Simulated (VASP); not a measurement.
PPt, 2 atoms in the cell. The structure is orthorhombic, space group Imm2 (No. 44). The conventional cell has a = 3.745 Å, b = 3.783 Å, c = 5.323 Å, α = 90.00°, β = 90.00°, γ = 90.00°. Within 3.0 Å of Pt (site symmetry mm2) lie 4 P at 2.30 to 2.31 Å. P (site symmetry mm2) has 4 Pt at 2.30 to 2.31 Å within 3.0 Å. 

```yaml
Program: VASP 6.6.1
Task: single point
Functional: r2SCAN
Potentials_or_basis: VASP PAW PBE potentials, release 64 (Pt, P)
Cutoff: 520 eV
k_mesh: 12 × 12 × 12
Occupations: gaussian, width 0.05 eV
Spin: no spin polarisation
Dipole_correction: no
Further_INCAR_settings: ALGO = Normal; EDIFF = 1e-06; NBANDS = 14
```

Potentials or basis: VASP PAW PBE potentials, release 64 (Pt, P).

The run is started by

```bash
$ cat potpaw_PBE.64/Pt/POTCAR potpaw_PBE.64/P/POTCAR > POTCAR
$ cp INCAR.step1 INCAR
$ mpirun -np 1 vasp_std > vasp.out
$ cp INCAR.step2 INCAR
$ mpirun -np 1 vasp_std > vasp.out
```

Hardware: 1 thread of Intel(R) Xeon(R) Platinum 8488C (Sapphire Rapids) (shared host).

Task: How long does it take, and how much memory?

Result: It took 7.1 min on 1 thread of Intel(R) Xeon(R) Platinum 8488C (Sapphire Rapids), with other jobs on the host, peak memory 0.28 GiB. Counts: k points 280.
